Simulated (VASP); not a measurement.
The system is CaY.

```
Ca Y
1.0
     1.97666   -2.93324    0.00000
     1.97666    2.93324    0.00000
    -0.03021    0.00000    6.17613
Ca Y
1 1
Direct
  0.00000 0.00000 0.00000
  0.50000 0.50000 0.50000
```

| Quantity | Value |
| --- | --- |
| Program | VASP 6.6.1 |
| Task | relaxation of volume and atoms at fixed shape |
| Functional | PBEsol |
| Potentials or basis | VASP PAW PBE potentials, release 64 (Ca_sv, Y_sv) |
| Cutoff | 500 eV |
| k mesh | 6 × 6 × 4 |
| Occupations | fermi-dirac, width 0.05 eV |
| Spin | no spin polarisation |

At the start: pressure -1.1 GPa; volume 35.81 Å³/atom.

Q: Where does the relaxation end?

A: Over 3 steps the energy falls by 5.5 meV/atom and the volume is 34.30 Å³/atom (-4.2 %); space group Cmmm (No. 65, to 0.1 Å) before and after.

The path:
```tsv
step	energy change (eV)	largest force (eV/Å)	pressure (GPa)	volume (Å³)
1	0.0000	0.0000	-1.14	71.62
2	-0.0109	0.0000	-0.16	69.00
3	-0.0111	0.0000	0.00	68.60
```

Final structure:
```cif
data_structure
_symmetry_space_group_name_H-M 'P 1'
_symmetry_Int_Tables_number 1
_cell_length_a 3.4867
_cell_length_b 3.4867
_cell_length_c 6.0882
_cell_angle_alpha 90.157
_cell_angle_beta 90.157
_cell_angle_gamma 112.049
_cell_volume 68.60
loop_
_atom_site_label
_atom_site_type_symbol
_atom_site_fract_x
_atom_site_fract_y
_atom_site_fract_z
_atom_site_occupancy
Ca1 Ca 0.00000 0.00000 0.00000 1
Y1 Y 0.50000 0.50000 0.50000 1
```

Caveat: the PAW data sets were made with another functional, which shifts forces and pressure a little.

Time and hardware: the PBEsol cell relaxation behind this (2 atoms in its input) took 2.7 min of wall time on one MPI rank of Intel Xeon 8481C. Launch command: `mpirun -np 1 vasp_std > vasp.out`. The host was shared with other jobs, which can slow a run.
